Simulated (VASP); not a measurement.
Here is a VASP 6.6.1 calculation.

File INCAR:

```
ALGO = Normal ; EDIFF = 1E-6
EDIFFG = -0.04 ; ENCUT = 600
GGA = PE ; IBRION = 2
ISIF = 3 ; ISMEAR = 0
LASPH = T ; LCHARG = F
LREAL = F ; LWAVE = F
NELM = 100 ; NSW = 60
PREC = Accurate ; SIGMA = 0.1
```

Contents of KPOINTS:

```
k-points
0
Gamma
  4 4 4
```

Contents of POSCAR:

```
GeSe2
1.0
   -2.7536500000      2.7536500000      4.9687000000
    2.7536500000     -2.7536500000      4.9687000000
    2.7536500000      2.7536500000     -4.9687000000
Ge Se
2 4
Direct
    0.5000000000      0.5000000000      0.0000000000
    0.2500000000      0.7500000000      0.5000000000
    0.3882000000      0.8944000000      0.0262000000
    0.1056000000      0.1318000000      0.4938000000
    0.8682000000      0.3620000000      0.9738000000
    0.6380000000      0.6118000000      0.5062000000
```

Potentials or basis: VASP PAW PBE potentials, release 64 (Ge_d, Se).

The run is started by

```bash
$ cat potpaw_PBE.64/Ge_d/POTCAR potpaw_PBE.64/Se/POTCAR > POTCAR
$ mpirun -np 1 vasp_std > vasp.out
```

(1) What does it give for the space group after relaxing (to 0.1 Å)?

(2) Predict the band gap on the k mesh.

Answers

(1) I-42d (No. 122).

(2) 1.63 eV (least direct gap 1.67 eV).

Cost: the PBE cell relaxation behind this (6 atoms in its input) took 13 min on one MPI rank of AMD EPYC 9R45 (Zen 5). The host was shared with other jobs, which can slow a run.
